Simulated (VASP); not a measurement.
# TiN (Fm-3m) in VASP: a series of runs

The runs below take TiN through single point, with PBE.

All numbers are computed with VASP 6.6.1; they aren't measurements. Logs are shortened: lines on timing, memory, paths and dates and some standing lists are left out, and cuts for length are marked.

## (1) The cell of the first run

The structure is cubic, space group Fm-3m (No. 225). The conventional cell has a = 4.238 Å, b = 4.238 Å, c = 4.238 Å, α = 90.00°, β = 90.00°, γ = 90.00°. Within 2.8 Å of Ti (site symmetry m-3m) lie 6 N at 2.12 Å. N (site symmetry m-3m) has 6 Ti at 2.12 Å within 2.8 Å.

## (2) Single point, PBE

File INCAR:

```
SYSTEM = TiN
PREC = Accurate ; ENCUT = 600
EDIFF = 1E-6 ; ISMEAR = 1
SIGMA = 0.3 ; LREAL = .FALSE.
LASPH = .TRUE. ; NELM = 120
ALGO = Normal ; ISIF = 2
LWAVE = .FALSE. ; LCHARG = .TRUE.
GGA = PE ; LELF = .TRUE.
LVHAR = .TRUE. ; NBANDS = 16
GGA_COMPAT = .FALSE.
```

File KPOINTS:

```
Automatic mesh
0
G
  12 12 12
  0 0 0
```

File POSCAR:

```
TiN
1.0
    0.0000000000      2.1190000000      2.1190000000
    2.1190000000      0.0000000000      2.1190000000
    2.1190000000      2.1190000000      0.0000000000
Ti N
1 1
Direct
    0.0000000000      0.0000000000      0.0000000000
    0.5000000000      0.5000000000      0.5000000000
```

Potentials or basis: VASP PAW PBE potentials, release 64 (Ti_sv, N).

Command:

```bash
cat potpaw_PBE.64/Ti_sv/POTCAR potpaw_PBE.64/N/POTCAR > POTCAR
mpirun -np 1 vasp_std > vasp.out
```

OUTCAR:

```text
SYSTEM = TiN
   PREC = Accurate
   ENCUT = 600
   EDIFF = 1E-6
   ISMEAR = 1
   LREAL = .FALSE.
   LASPH = .TRUE.
   NELM = 120
   ISIF = 2
   GGA = PE

 ion  position               nearest neighbor table
   1  0.000  0.000  0.000-   2 2.12   2 2.12   2 2.12   2 2.12   2 2.12   2 2.12
   2  0.500  0.500  0.500-   1 2.12   1 2.12   1 2.12   1 2.12   1 2.12   1 2.12

  LATTYP: Found a face centered cubic cell.
 ALAT       =     4.2380000000

  Lattice vectors:

 A1 = (   0.0000000000,   2.1190000000,   2.1190000000)
 A2 = (   2.1190000000,   0.0000000000,   2.1190000000)
 A3 = (   2.1190000000,   2.1190000000,   0.0000000000)

Analysis of symmetry for initial positions (statically):
=====================================================================
 Subroutine PRICEL returns:
 Original cell was already a primitive cell.

 Routine SETGRP: Setting up the symmetry group for a
 face centered cubic supercell.

 Subroutine GETGRP returns: Found 48 space group operations
 (whereof 48 operations were pure point group operations)
 out of a pool of 48 trial point group operations.

The static configuration has the point symmetry O_h .

Analysis of symmetry for dynamics (positions and initial velocities):
=====================================================================
 Subroutine PRICEL returns:
 Original cell was already a primitive cell.

 Routine SETGRP: Setting up the symmetry group for a
 face centered cubic supercell.

 Subroutine GETGRP returns: Found 48 space group operations
 (whereof 48 operations were pure point group operations)
 out of a pool of 48 trial point group operations.

The dynamic configuration has the point symmetry O_h .

 Subroutine INISYM returns: Found 48 space group operations
 (whereof 48 operations are pure point group operations),
 and found     1 'primitive' translations

----------------------------------------------------------------------------------------

                                     Primitive cell

  volume of cell :      19.0293

  direct lattice vectors                    reciprocal lattice vectors
     0.000000000  2.119000000  2.119000000    -0.235960359  0.235960359  0.235960359
     2.119000000  0.000000000  2.119000000     0.235960359 -0.235960359  0.235960359
     2.119000000  2.119000000  0.000000000     0.235960359  0.235960359 -0.235960359

  length of vectors
     2.996718539  2.996718539  2.996718539     0.408695330  0.408695330  0.408695330

  position of ions in fractional coordinates (direct lattice)
     0.000000000  0.000000000  0.000000000
     0.500000000  0.500000000  0.500000000

  ion indices of the primitive-cell ions
   primitive index   ion index
                 1           1
                 2           2

----------------------------------------------------------------------------------------

 KPOINTS: Automatic mesh

Automatic generation of k-mesh.
 Grid dimensions read from file:
 generate k-points for:   12   12   12

 Generating k-lattice:

  Cartesian coordinates                     Fractional coordinates (reciprocal lattice)
    -0.019663363  0.019663363  0.019663363     0.083333333  0.000000000  0.000000000
     0.019663363 -0.019663363  0.019663363     0.000000000  0.083333333  0.000000000
     0.019663363  0.019663363 -0.019663363     0.000000000  0.000000000  0.083333333

  Length of vectors
     0.034057944  0.034057944  0.034057944

  Shift w.r.t. Gamma in fractional coordinates (k-lattice)
     0.000000000  0.000000000  0.000000000

 Subroutine IBZKPT returns following result:
 ===========================================

 Found     72 irreducible k-points:

 Following reciprocal coordinates:
            Coordinates               Weight
  0.000000  0.000000  0.000000      1.000000
  0.083333  0.000000  0.000000      8.000000
  0.166667  0.000000  0.000000      8.000000
  0.250000  0.000000  0.000000      8.000000
  0.333333  0.000000  0.000000      8.000000
  0.416667  0.000000  0.000000      8.000000
[... 16 lines left out ...]
  0.500000  0.166667  0.000000     24.000000
 -0.416667  0.166667  0.000000     24.000000
 [... further k-points ...]
   k-points           NKPTS =     72   k-points in BZ     NKDIM =     72   number of bands    NBANDS=     16
   number of dos      NEDOS =    301   number of ions     NIONS =      2
   total plane-waves  NPLWV =  13824
   dimension x,y,z NGX =    24 NGY =   24 NGZ =   24
   dimension x,y,z NGXF=    48 NGYF=   48 NGZF=   48
   ions per type =               1   1
   NGX,Y,Z   is equivalent  to a cutoff of  13.31, 13.31, 13.31 a.u.
   NGXF,Y,Z  is equivalent  to a cutoff of  26.63, 26.63, 26.63 a.u.
 SYSTEM =  TiN
   PREC   = accura    normal or accurate (medium, high low for compatibility)
   ISTART =      0    job   : 0-new  1-cont  2-samecut
   ICHARG =      2    charge: 1-file 2-atom 10-const
   ISPIN  =      1    spin polarized calculation?
   LNONCOLLINEAR =      F non collinear calculations
   LSORBIT =      F    spin-orbit coupling
   LASPH  =      T    aspherical Exc in radial PAW
   ENCUT  =  600.0 eV  44.10 Ry    6.64 a.u.   5.99  5.99  5.99*2*pi/ulx,y,z
   NELM   =    120;   NELMIN=  2; NELMDL= -5     # of ELM steps
   EDIFF  = 0.1E-05   stopping-criterion for ELM
   LREAL  =      F    real-space projection
   EDIFFG = 0.1E-04   stopping-criterion for IOM
   NSW    =      0    number of steps for IOM
   IBRION =     -1    ionic relax: 0-MD 1-quasi-New 2-CG
   NFREE  =      0    steps in history (QN), initial steepest desc. (CG)
   ISIF   =      2    stress and relaxation
   ISYM   =      2    0-nonsym 1-usesym 2-fastsym
   POTIM  = 0.5000    time-step for ionic-motion
   TEBEG  =    0.0;   TEEND  =   0.0 temperature during run
   PSTRESS=    0.0 pullay stress
   NELECT =      17.0000    total number of electrons
   NUPDOWN=      -1.0000    fix difference up-down
   EMIN   =  10.00;   EMAX   =-10.00  energy-range for DOS
   EFERMI =   0.00;   METHOD = LEGACY
   ISMEAR =     1;   SIGMA  =   0.30  broadening in eV -4-tet -1-fermi 0-gaus
   EFERMI_NEDOS =   21; number of points for ismear=-14 and -15
   IALGO  =     38    algorithm
   IMIX   =      4    mixing-type and parameters
     AMIX     =   0.40;   BMIX     =  1.00
     AMIX_MAG =   1.60;   BMIX_MAG =  1.00
  volume/ion in A,a.u.               =       9.51        64.21
  Fermi-wavevector in a.u.,A,eV,Ry     =   1.576704  2.979539 33.824024  2.485996
  Thomas-Fermi vector in A             =   2.677497
   LORBIT       =      0    0 simple, 1 ext, 2 COOP (PROOUT), +10 PAW based schemes
   GGA     = PE    functional components
   LHFCALC =     F    Hartree Fock is set to
   AEXX    =    0.0000 exact exchange contribution
   IVDW    =     0    specifies the selected vdW correction
   LEPSILON=     F    determine dielectric tensor
   LRPA    =     F    only Hartree local field effects (RPA)
 non-spin polarized calculation
 Methfessel and Paxton  Order N= 1 SIGMA  =   0.30
  energy-cutoff  :      600.00
  volume of cell :       19.03
 maximum number of plane-waves:       650
   NGX = 11   NGY = 11   NGZ = 11

 number of electron      17.0000001 magnetization

 Free energy of the ion-electron system (eV)
  ---------------------------------------------------
  ext. energy  EPLUGINS =         0.00000000
  ---------------------------------------------------
  free energy    TOTEN  =       -19.63788640 eV

  energy without entropy =      -19.63973204  energy(sigma->0) =      -19.63850161

 E-fermi :  11.4561     XC(G=0): -13.0350

 val. band max:       11.4347390617   @ k =   0.1667   0.0000   0.0000
 cond. band min:      11.4718426000   @ k =   0.0833   0.0833   0.0000
 fundamental gap:      0.0371035384
 Fermi energy:        11.4561008916

 k-point     1 :       0.0000    0.0000    0.0000
  band No.  band energies     occupation
      1     -46.3886      2.00000
      2     -22.3663      2.00000
      3     -22.3663      2.00000
      4     -22.3663      2.00000
      5      -5.6329      2.00000
      6       9.4388      2.00000
[... 8 lines left out ...]
     15      24.6657      0.00000
     16      31.2609      0.00000

 k-point     2 :       0.0833    0.0000    0.0000
  band No.  band energies     occupation
      1     -46.3821      2.00000
      2     -22.4120      2.00000
      3     -22.3702      2.00000
      4     -22.3702      2.00000
      5      -5.4976      2.00000
      6       8.7098      2.00000
[... 8 lines left out ...]
     15      24.7581      0.00000
     16      31.0709      0.00000

 k-point     3 :       0.1667    0.0000    0.0000
  band No.  band energies     occupation
      1     -46.3643      2.00000
      2     -22.5350      2.00000
      3     -22.3805      2.00000
      4     -22.3805      2.00000
      5      -5.1153      2.00000
      6       7.3586      2.00000
[... 8 lines left out ...]
     15      24.7352      0.00000
     16      30.3522      0.00000

 k-point     4 :       0.2500    0.0000    0.0000
  band No.  band energies     occupation
      1     -46.3399      2.00000
      2     -22.6990      2.00000
      3     -22.3946      2.00000
      4     -22.3946      2.00000
      5      -4.5524      2.00000
      6       5.9302      2.00000
[... 8 lines left out ...]
     15      24.4064      0.00000
     16      29.0528      0.00000
[... 324 lines left out ...]
 k-point    22 :       0.4167    0.1667    0.0000
  band No.  band energies     occupation
      1     -46.2956      2.00000
      2     -22.8690      2.00000
      3     -22.4840      2.00000
      4     -22.4652      2.00000
      5      -3.7827      2.00000
      6       4.5515      2.00000
[... 8 lines left out ...]
     15      24.4742      0.00000
     16      26.2026      0.00000

 k-point    23 :       0.5000    0.1667    0.0000
  band No.  band energies     occupation
      1     -46.2829      2.00000
      2     -22.9377      2.00000
      3     -22.5139      2.00000
      4     -22.4605      2.00000
      5      -3.4538      2.00000
      6       4.1138      2.00000
[... 8 lines left out ...]
     15      24.6783      0.00000
     16      25.5120      0.00000

 k-point    24 :      -0.4167    0.1667    0.0000
  band No.  band energies     occupation
      1     -46.2813      2.00000
      2     -22.9449      2.00000
      3     -22.5353      2.00000
      4     -22.4452      2.00000
      5      -3.3663      2.00000
      6       3.9821      2.00000
[... 8 lines left out ...]
     15      24.4798      0.00000
     16      25.5197      0.00000

 [... further k-points ...]

------------------------ aborting loop because EDIFF is reached ----------------------------------------

  FORCE on cell =-STRESS in cart. coord.  units (eV):
  Direction    XX          YY          ZZ          XY          YZ          ZX
  --------------------------------------------------------------------------------------
  -------------------------------------------------------------------------------------
  Total        0.2418734      0.2418734      0.2418734      0.0000000      0.0000000      0.0000000
  in kB       20.3645932     20.3645932     20.3645932      0.0000000      0.0000000      0.0000000
  external PRESSURE =      20.3645932 kB  Pullay stress =       0.0000000 kB

 VOLUME and BASIS-vectors are now :
 -----------------------------------------------------------------------------
  energy-cutoff  :      600.00
  volume of cell :       19.03
      direct lattice vectors                 reciprocal lattice vectors
     0.000000000  2.119000000  2.119000000    -0.235960359  0.235960359  0.235960359
     2.119000000  0.000000000  2.119000000     0.235960359 -0.235960359  0.235960359
     2.119000000  2.119000000  0.000000000     0.235960359  0.235960359 -0.235960359

 POSITION                                       TOTAL-FORCE (eV/Angst)
 -----------------------------------------------------------------------------------
      0.00000      0.00000      0.00000         0.000000     -0.000000      0.000000
      2.11900      2.11900      2.11900        -0.000000      0.000000     -0.000000
 -----------------------------------------------------------------------------------
    total drift:                                0.000000     -0.000000     -0.000000

  FREE ENERGIE OF THE ION-ELECTRON SYSTEM (eV)
  ---------------------------------------------------
  free  energy   TOTEN  =       -19.6378863970 eV

  energy  without entropy=      -19.6397320410  energy(sigma->0) =      -19.63850161
```

It took 34 s on 1 thread of Intel Xeon 8481C, shared host; peak memory 0.16 GiB.

Results:

```
Free energy            : -19.6379 eV
Pressure               : 2.0 GPa
Band gap on the k mesh : zero (an odd number of electrons rules out a gap without spin polarisation)
```

Caveat: an odd number of electrons without spin polarisation forces a metal; a magnetic or distorted state may lie lower.

## (3) Single point, PBE

This run uses another cell than the first one, of 8.75 Å³/atom.

File INCAR:

```
SYSTEM = TiN
PREC = Accurate
ENCUT = 600
EDIFF = 1E-6
ISMEAR = 1
SIGMA = 0.3
LREAL = .FALSE.
LASPH = .TRUE.
NELM = 120
ALGO = Normal
ISIF = 2
LWAVE = .FALSE.
LCHARG = .FALSE.
GGA = PE
NBANDS = 16
GGA_COMPAT = .FALSE.
```

KPOINTS is that of step 2.

File POSCAR:

```
TiN
1.0
    0.0000000000      2.0609157228      2.0609157228
    2.0609157228      0.0000000000      2.0609157228
    2.0609157228      2.0609157228      0.0000000000
Ti N
1 1
Direct
    0.0000000000      0.0000000000      0.0000000000
    0.5000000000      0.5000000000      0.5000000000
```

Potentials or basis: VASP PAW PBE potentials, release 64 (Ti_sv, N).

Command:

```bash
cat potpaw_PBE.64/Ti_sv/POTCAR potpaw_PBE.64/N/POTCAR > POTCAR
mpirun -np 1 vasp_std > vasp.out
```

Wall time 40 s (1 thread of Intel Xeon (Emerald Rapids), shared host); peak memory 0.15 GiB.

It converged, with:

```
Free energy            : -19.4902 eV
Pressure               : 30.4 GPa
Band gap on the k mesh : zero (an odd number of electrons rules out a gap without spin polarisation)
```

Levels at points of the mesh, in eV from the Fermi level:
```tsv
k point	band 6	band 7	band 8	band 9	band 10	band 11	band 12	band 13
(0.00, 0.00, 0.00)	-2.12	-2.12	-2.12	-0.66	-0.66	-0.66	0.69	0.69
(0.50, 0.00, 0.00)	-8.60	-5.92	-5.92	1.96	1.96	2.73	6.47	6.47
(0.50, 0.50, 0.00)	-5.98	-3.42	-3.31	-3.31	1.90	2.76	2.76	4.31
```

Caveat: the cell stands under pressure; an odd number of electrons without spin polarisation forces a metal; a magnetic or distorted state may lie lower.

## (4) Single point, PBE

This run uses another cell than the first one, of 9.13 Å³/atom.

File INCAR:

```
SYSTEM = TiN
ALGO = Normal
EDIFF = 1E-6
ENCUT = 600
GGA = PE
GGA_COMPAT = .False.
ISIF = 2
ISMEAR = 1
LASPH = .True.
LCHARG = .False.
LREAL = .False.
LWAVE = .False.
NBANDS = 16
NELM = 120
PREC = Accurate
SIGMA = 0.3
```

File KPOINTS:

```
k-points
0
Gamma
  12 12 12
  0 0 0
```

File POSCAR:

```
TiN
1.0
    0.0000000000      2.0903613542      2.0903613542
    2.0903613542      0.0000000000      2.0903613542
    2.0903613542      2.0903613542      0.0000000000
Ti N
1 1
Direct
    0.0000000000      0.0000000000      0.0000000000
    0.5000000000      0.5000000000      0.5000000000
```

Command:

```bash
cat potpaw_PBE.64/Ti_sv/POTCAR potpaw_PBE.64/N/POTCAR > POTCAR
mpirun -np 1 vasp_std > vasp.out
```

Run time: 17 s. Hardware: 1 thread of Intel Xeon 8481C, shared host; peak memory 0.15 GiB.

The run converged. Its results:

* Free energy: -19.5976 eV
* Pressure: 14.7 GPa
* Band gap on the k mesh: zero (an odd number of electrons rules out a gap without spin polarisation)

Levels at points of the mesh, in eV from the Fermi level:
```tsv
k point	band 6	band 7	band 8	band 9	band 10	band 11	band 12	band 13
(0.00, 0.00, 0.00)	-2.07	-2.07	-2.07	-0.63	-0.63	-0.63	0.65	0.65
(0.50, 0.00, 0.00)	-8.32	-5.68	-5.68	1.83	1.83	2.55	6.11	6.11
(0.50, 0.50, 0.00)	-5.90	-3.26	-3.26	-3.23	1.78	2.58	2.58	3.96
```

Caveat: the cell stands under pressure; an odd number of electrons without spin polarisation forces a metal; a magnetic or distorted state may lie lower.

## (5) Overview

```csv
cell,gap on the mesh (eV),pressure (GPa)
"a = 2.997 Å, angles 60.0°, 2 atoms",none,2.0
"a = 2.915 Å, angles 60.0°, 2 atoms",none,30.4
"a = 2.956 Å, angles 60.0°, 2 atoms",none,14.7
```

Alike in all rows: task single point; level PBE; potentials or basis VASP PAW PBE potentials, release 64 (Ti_sv, N); no spin polarisation; k mesh 12 × 12 × 12; cutoff (eV) 600; smearing methfessel-paxton 0.3 eV.

Caveats: an odd number of electrons without spin polarisation forces a metal; a magnetic or distorted state may lie lower; the cell stands under pressure (at least some runs).

Total energies depend on the potentials used, so only differences within one code and one set of settings carry meaning.

The gap in the log of VASP goes by the Fermi energy; the results here count the filled bands.